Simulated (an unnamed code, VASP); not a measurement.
# One calculation of CsCl, two programs

Contents of INCAR:

```
SYSTEM = CsCl
PREC = Accurate ; ENCUT = 500
EDIFF = 1E-6 ; ISMEAR = 1
SIGMA = 0.06802846561497 ; LREAL = .FALSE.
LASPH = .TRUE. ; NELM = 200
ALGO = Normal ; ISIF = 2
LWAVE = .FALSE. ; LCHARG = .TRUE.
ISPIN = 2 ; MAGMOM = -3 0
LORBIT = 11 ; GGA = PE
LELF = .TRUE. ; LVHAR = .TRUE.
NBANDS = 19 ; GGA_COMPAT = .FALSE.
```

KPOINTS

```
Automatic mesh
0
G
  1 1 1
  0 0 0
```

The input POSCAR:

```
CsCl
1.0
    0.0000000000      3.5065508129      3.5065508129
    3.5065508129      0.0000000000      3.5065508129
    3.5065508129      3.5065508129      0.0000000000
Cs Cl
1 1
Direct
    0.0000000000      0.0000000000      0.0000000000
    0.5000000000      0.5000000000      0.5000000000
```

Input for the unnamed code:

```yaml
crystal:
  lattice:
    - [0.0, 3.5065508129, 3.5065508129]
    - [3.5065508129, 0.0, 3.5065508129]
    - [3.5065508129, 3.5065508129, 0.0]
  atoms:
    - { symbol: Cs, position: [0.0, 0.0, 0.0], spin: -3.0 }
    - { symbol: Cl, position: [0.5, 0.5, 0.5] }
basis:
  ecutwfc: 420
  precision: f64
kpoints:
  mp_grid: { grid: [1, 1, 1] }
hamiltonian:
  xc: pbe
scf:
  occupations: { method: cold, width: "0.005 Ry" }
  lower_state_search: "off"
  n_extra_bands: 3
output:
  forces: true
  stress: true
  eigenvalues: true
  populations: true
magnetization:
  spin_polarized: true
```

Alike in both runs: task single point; functional PBE; k mesh 1 × 1 × 1; collinear spin.

|  | VASP | unnamed code |
| --- | --- | --- |
| version | VASP 6.6.1 | unnamed code |
| potentials or method | VASP PAW PBE potentials, release 64 (Cs_sv, Cl), cutoff 500 eV | scalar-relativistic, plane waves, PAW |
| occupations | methfessel-paxton of order 1, width 0.0680285 eV | cold |
| valence electrons in the cell | 16 | 16 |

The unnamed code gave:

* gap on the k mesh at the Fermi level (eV): 4.28
* least direct gap on the mesh (eV): 4.28
* pressure (GPa): 7.8
* net moment per atom (μB): 0.00
* size of the moment on the site where the two differ most (μB): 0.00

Which values does VASP return?

gap on the k mesh at the Fermi level (eV): 4.20; least direct gap on the mesh (eV): 4.20; pressure (GPa): 8.0; net moment per atom (μB): 0.05; size of the moment on the site where the two differ most (μB): 0.06.

Site moments also hang on the region over which each program counts them. The unnamed code's warnings: moment headroom below auto, seeded moment not kept, stability check not made.

The k mesh is coarse, so the values compare programs but aren't converged. Neither program's run includes spin-orbit coupling.

Cost of the runs:

- unnamed code: 2.9 s of wall time on 1 thread (processor not recorded), started by `dft run input.yaml --threads 1 --pin off --max-ram 1331MiB --backend cpu --events-out ev --progress --plain --runs-dir out`.

Each time is that of a single run on a shared host, so it is rough. A run may also have computed things that aren't shown. The unnamed code was a development build. These times show the scale of the cost.
